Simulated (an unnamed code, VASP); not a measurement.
**Si: VASP beside the unnamed code**

Contents of POSCAR:

```
Si
1.0
    2.7183707177      0.0000000000      0.0000000000
   -1.3591853589      2.3541780984      0.0000000000
    0.0000000000      0.0000000000      4.6897522617
Si
2
Direct
    0.3333333333      0.6666666667      0.2500000000
    0.6666666667      0.3333333333      0.7500000000
```

Contents of INCAR.step1:

```
SYSTEM = Si
PREC = Accurate ; ENCUT = 520
ISMEAR = 0 ; SIGMA = 0.15
LREAL = .FALSE. ; LASPH = .TRUE.
NELM = 100 ; NBANDS = 11
GGA = PE ; ALGO = Normal
EDIFF = 1E-4 ; LWAVE = .TRUE.
LCHARG = .FALSE.
```

Contents of INCAR.step2:

```
SYSTEM = Si
PREC = Accurate ; ENCUT = 520
EDIFF = 1E-7 ; ISMEAR = 0
SIGMA = 0.15 ; LREAL = .FALSE.
LASPH = .TRUE. ; NELM = 100
ALGO = Normal ; ISIF = 2
LWAVE = .FALSE. ; LCHARG = .FALSE.
METAGGA = R2SCAN ; LMIXTAU = .TRUE.
NBANDS = 11 ; ISTART = 1
```

File KPOINTS:

```
Automatic mesh
0
G
  24 24 14
  0 0 0
```

Input for the unnamed code:

```yaml
crystal:
  lattice:
    - [2.7183707177, 0.0, 0.0]
    - [-1.3591853589, 2.3541780984, 0.0]
    - [0.0, 0.0, 4.6897522617]
  atoms:
    - { symbol: Si, position: [0.3333333333, 0.6666666667, 0.25] }
    - { symbol: Si, position: [0.6666666667, 0.3333333333, 0.75] }
basis:
  ecutwfc: 500
kpoints:
  mp_grid: { grid: [24, 24, 14] }
hamiltonian:
  xc: r2scan
scf:
  occupations: { method: gaussian, width: 0.15 }
output:
  forces: true
  stress: true
  eigenvalues: true
```

Change from the starting cell: strain +0.030 along x and y, +0.030 along z, atoms carried along.

Alike in both runs: task single point; functional r2SCAN; k mesh 24 × 24 × 14; occupations gaussian, width 0.15 eV; no spin polarisation.

```csv
,VASP,unnamed code
version,VASP 6.6.1,unnamed code
potentials or method,"VASP PAW PBE potentials, release 64 (Si)","scalar-relativistic, plane waves, PAW"
plane-wave cutoff (eV),520,500
valence electrons in the cell,8,8
```

VASP gave:

- gap on the k mesh at the Fermi level (eV): none
- pressure (GPa): -6.5
- traceless stress, the component that is largest in VASP (GPa): 0.13

Task: What did the unnamed code give for the same quantities?

Result: gap on the k mesh at the Fermi level (eV): none; pressure (GPa): -6.6; traceless stress, the component that is largest in VASP (GPa): 0.11.

VASP's potentials were made for PBE, not for r2SCAN. A gap of «none» marks a metal or a gap that the smearing closes. The functional is the same, so the differences come from potentials, cutoffs and numerics.

Cost of the runs:

|  | VASP | unnamed code |
| --- | --- | --- |
| wall time | not given | 2.2 s |
| run on | 1 core | 2 threads |
| processor | Intel Xeon Platinum 8488C (Sapphire Rapids) | AMD EPYC 9R45 (Zen 5) |
| launch command | `mpirun -np 1 vasp_std > vasp.out` | `dft run input.yaml --threads 2 --pin off --max-ram 5120MiB --backend cpu --events-out ev --progress --plain --runs-dir out` |

Each run was timed once on a host shared with other jobs, which can slow it. A time includes anything else that the run computed. The unnamed code was a development build.
